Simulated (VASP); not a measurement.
Runs of VASP 6.6.1 on Ni. The structure is that of space group Fm-3m (No. 225), or close to it. The cells are those of the table. 

```csv
cell,gap on the mesh (eV),pressure (GPa)
"a = 2.501 Å, angles 60.0°, 1 atom",none,-3.8
"a = 2.484 Å, angles 60.0°, 1 atom",none,(a)
"a = 2.517 Å, angles 60.0°, 1 atom",none,-7.1
"a = 2.467 Å, angles 60.0°, 1 atom",none,4.2
```

Alike in all rows: task single point; level PBE; potentials or basis VASP PAW PBE potentials, release 64 (Ni); no spin polarisation; k mesh 53 × 53 × 53; cutoff (eV) 520; smearing fermi-dirac 0.0612256 eV.

Task: Fill in the values left out.

Result: (a) 0.0.

Caveats: the run has no spin polarisation.

A gap of «none» marks levels without a gap at the run's occupations.

Run times: 4 timed runs behind this (PBE single point) took 3.7 to 6.6 min of wall time each, on one MPI rank of AMD EPYC 9R45 (Zen 5) or Intel Xeon Platinum 8488C (Sapphire Rapids). The hosts were shared with other jobs, which can slow a run.
